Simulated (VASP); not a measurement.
A run of VASP 6.6.1:

File INCAR:

```
PREC = Accurate ; ENCUT = 500
EDIFF = 1E-6 ; ISMEAR = 0
SIGMA = 0.01 ; LREAL = False
LASPH = True ; NELM = 120
ALGO = Normal ; ISIF = 2
LWAVE = False ; LCHARG = False
GGA = PS ; NBANDS = 16
GGA_COMPAT = False
```

KPOINTS

```
regular mesh
0
Gamma
  4 4 4
```

POSCAR

```
GaP
1.0
   -0.0205754061      2.7260561090      2.7466315152
    2.7260561090     -0.0205754061      2.7466315152
    2.7054807029      2.7054807029      0.0000000000
Ga P
1 1
Direct
   -0.0010095043     -0.0010095043      0.0010095043
    0.2510095043      0.2510095043      0.2489904957
```

Potentials or basis: VASP PAW PBE potentials, release 64 (Ga_d, P).

Command:

```console
$ cat potpaw_PBE.64/Ga_d/POTCAR potpaw_PBE.64/P/POTCAR > POTCAR
$ mpirun -np 1 vasp_std > vasp.out
```

Hardware: 1 thread of Intel(R) Xeon(R) Platinum 8259CL CPU @ 2.50GHz (Skylake/Cascade Lake), on a shared host.

**Question.** How long does it take, and how much memory?

**Answer.** Wall time 14 s on 1 thread of Intel(R) Xeon(R) Platinum 8259CL CPU @ 2.50GHz (Skylake/Cascade Lake), with other jobs on the host, peak memory 0.15 GiB. Counts: scf iterations 12, k points 18.
